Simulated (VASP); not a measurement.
Input of a VASP 6.6.1 run:

Contents of INCAR:

```
ALGO = Fast
EDIFF = 1E-6
ENCUT = 520
GGA = PS
ISIF = 2
ISMEAR = 0
LASPH = T
LCHARG = F
LREAL = F
LWAVE = F
NBANDS = 38
NELM = 100
PREC = Accurate
SIGMA = 0.15
```

Contents of KPOINTS:

```
k-points
0
Gamma
  18 18 6
```

The input POSCAR:

```
Rh
1.0
    2.6266020533      0.0000000000      0.0000000000
   -1.3133010266      2.1046284379      0.0000000000
    0.0000000000      0.0000000000      9.6875371721
Rh
4
Direct
    0.0000000000      0.0000000000      0.0000000000
    0.3333333333      0.6666666667      0.2500000000
    0.0000000000      0.0000000000      0.5000000000
    0.6666666667      0.3333333333      0.7500000000
```

Potentials or basis: VASP PAW PBE potentials, release 64 (Rh_pv).

Launch:

```sh
$ cat potpaw_PBE.64/Rh_pv/POTCAR > POTCAR
$ mpirun -np 1 vasp_std > vasp.out
```

Estimate the pressure.

15.3 GPa.

Predict the band gap on the k mesh.

zero (bands 30 and 31 overlap by 3.03 eV).

Stress tensor (GPa, compression positive):
```
 19.19   0.00   0.00
  0.00  53.72   0.00
  0.00   0.00 -26.88
```

Caveat: the cell differs from its parent crystal (strain +e along x and -e along y +0.0367, strain +e along z and -e/2 along x and y +0.1100); the stress differs along the axes, from -27 to 54 GPa; the PAW data sets were made with another functional, which shifts forces and pressure a little.

Cost: the PBEsol single point behind this (4 atoms in its input) needed 7.1 min of wall time on one MPI rank of Intel Xeon Platinum 8488C (Sapphire Rapids). The host was shared, so the time is rough.
